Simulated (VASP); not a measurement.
Input of a VASP 6.6.1 run:

Contents of INCAR:

```
SYSTEM = NaCl
PREC = Accurate
ENCUT = 1130
EDIFF = 1E-6
ISMEAR = 0
SIGMA = 0.1
LREAL = .FALSE.
LASPH = .TRUE.
NELM = 200
ALGO = Normal
ISIF = 2
LWAVE = .FALSE.
LCHARG = .FALSE.
LDAU = .TRUE.
LDAUTYPE = 2
LDAUL = -1 1
LDAUU = 0 8.9
LDAUJ = 0 0
LDAUPRINT = 1
GGA = PS
NBANDS = 15
GGA_COMPAT = .FALSE.
```

KPOINTS

```
Automatic mesh
0
G
  4 4 4
  0 0 0
```

The input POSCAR:

```
NaCl
1.0
    3.5021900000      0.0000000000      0.0000000000
    0.0000000000      3.5021900000      0.0000000000
    0.0000000000      0.0000000000      3.5021900000
Na Cl
1 1
Direct
    0.0000000000      0.0000000000      0.0000000000
    0.5000000000      0.5000000000      0.5000000000
```

Potentials or basis: VASP PAW PBE potentials, release 64 (Na_sv, Cl).

Launch:

```sh
$ cat potpaw_PBE.64/Na_sv/POTCAR potpaw_PBE.64/Cl/POTCAR > POTCAR
$ mpirun -np 1 vasp_std > vasp.out
```

(1) What does it give for the pressure?

(2) Estimate the band gap on the k mesh.

Answers

(1) -2.1 GPa.

(2) 4.38 eV (least direct gap 4.84 eV).

Caveat: the k points lie up to 0.45 Å⁻¹ apart; the PAW data sets were made with another functional, which shifts forces and pressure a little.

Cost: the PBEsol+U single point behind this (2 atoms in its input) took 20 s of wall time on one MPI rank of Intel Xeon Platinum 8375C (Ice Lake). The host was shared with other jobs, which can slow a run.
